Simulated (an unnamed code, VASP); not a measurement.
**One calculation of TlCl, two programs**

```
Tl Cl
1.0
     3.84639    0.00000    0.00000
     0.00000    3.84639    0.00000
     0.00000    0.00000    3.84639
Tl Cl
1 1
Direct
  0.00000 0.00000 0.00000
  0.50000 0.50000 0.50000
```

Alike in both runs: task single point; functional PBE; k mesh 7 × 7 × 7; occupations methfessel-paxton of order 1, width 0.1513 eV; no spin polarisation.

|  | VASP | unnamed code |
| --- | --- | --- |
| version | VASP 6.6.1 | unnamed code |
| potentials or method | VASP PAW PBE potentials, release 64 (Tl_d, Cl), cutoff 500 eV | PAW plane waves |
| valence electrons in the cell | 20 | 20 |

```csv
,VASP,unnamed code,unnamed code less VASP
gap on the k mesh at the Fermi level (eV),2.55,2.55,-0.006
pressure (GPa),0.9,1.0,+0.07
```

The functional is the same, so the differences come from potentials, cutoffs and numerics.

Spin-orbit coupling is off throughout.
